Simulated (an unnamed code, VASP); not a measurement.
**ZnS3 in VASP and in the unnamed code**

File INCAR:

```
SYSTEM = ZnS3
  PREC = Accurate
  ENCUT = 600
  EDIFF = 1E-7
  ISMEAR = 0
  SIGMA = 0.1
  LREAL = .FALSE.
  LASPH = .TRUE.
  NELM = 80
  ALGO = Normal
  ISIF = 3
  LWAVE = .FALSE.
  LCHARG = .FALSE.
  GGA = PE
  IBRION = 2
  NSW = 90
  EDIFFG = -0.04
```

File KPOINTS:

```
Automatic mesh
0
G
  4 4 6
  0 0 0
```

POSCAR

```
ZnS3
1.0
    4.8856119723      0.0000000000      0.0000000000
    0.0000000000      4.8856119723      0.0000000000
    0.0000000000      0.0000000000      2.6778059067
Zn S
1 3
Direct
    0.0000000000      0.0000000000      0.0000000000
    0.5000000000      0.5000000000      0.0000000000
    0.0000000000      0.5000000000      0.5000000000
    0.5000000000      0.0000000000      0.5000000000
```

Input for the unnamed code:

```yaml
crystal:
  lattice:
    - [4.8856119723, 0.0, 0.0]
    - [0.0, 4.8856119723, 0.0]
    - [0.0, 0.0, 2.6778059067]
  atoms:
    - { symbol: Zn, position: [0.0, 0.0, 0.0] }
    - { symbol: S, position: [0.5, 0.5, 0.0] }
    - { symbol: S, position: [0.0, 0.5, 0.5] }
    - { symbol: S, position: [0.5, 0.0, 0.5] }
basis:
  ecutwfc: 420
kpoints:
  mp_grid: { grid: [4, 4, 6] }
hamiltonian:
  xc: pbe
scf:
  occupations: { method: gaussian, width: 0.1 }
  lower_state_search: "off"
output:
  forces: true
  stress: true
  eigenvalues: true
relax:
  adjacent_minimum: "off"
  f_tol: 0.04
  max_steps: 70
  cell: { stress_tol: 0.4 }
```

Change from the starting cell: species swapped into the Zr3Ag type (P4/mmm, No. 123).

Alike in both runs: task relaxation of cell and atoms; functional PBE; k mesh 4 × 4 × 6; occupations gaussian, width 0.1 eV; no spin polarisation.

```csv
,VASP,unnamed code
version,VASP 6.6.1,unnamed code
potentials or method,"VASP PAW PBE potentials, release 64 (Zn, S)","scalar-relativistic, plane waves, PAW"
plane-wave cutoff (eV),600,420
valence electrons in the cell,30,30
```

```csv
,VASP,unnamed code,unnamed code less VASP
"gap on the k mesh at the Fermi level, each at its own relaxed structure (eV)",none,none,-
relaxed volume (Å³/atom),16.33,16.30,-0.036
relaxed length of the cell vector where the two differ most in proportion (Å),4.858,4.854,-0.0049
```

A gap of «none» marks a metal or a gap that the smearing closes.

The k mesh is coarse, so the values compare programs but aren't converged.

Time and hardware:

|  | VASP | unnamed code |
| --- | --- | --- |
| wall time | not given | 11 s |
| run on | 1 core | 1 thread |
| processor | Intel Xeon 6975P-C (Granite Rapids) | Intel Xeon at 2.7 GHz |
| launch command | `mpirun -np 1 vasp_std > vasp.out` | `dft run input.yaml --threads 1 --pin off --max-ram 2560MiB --backend cpu --events-out ev --progress --plain --runs-dir out` |

Each run was timed once on a shared host, so it is rough. The unnamed code's time covers its whole relaxation, of 4 steps. The unnamed code was a development build. These times show the scale of the cost.
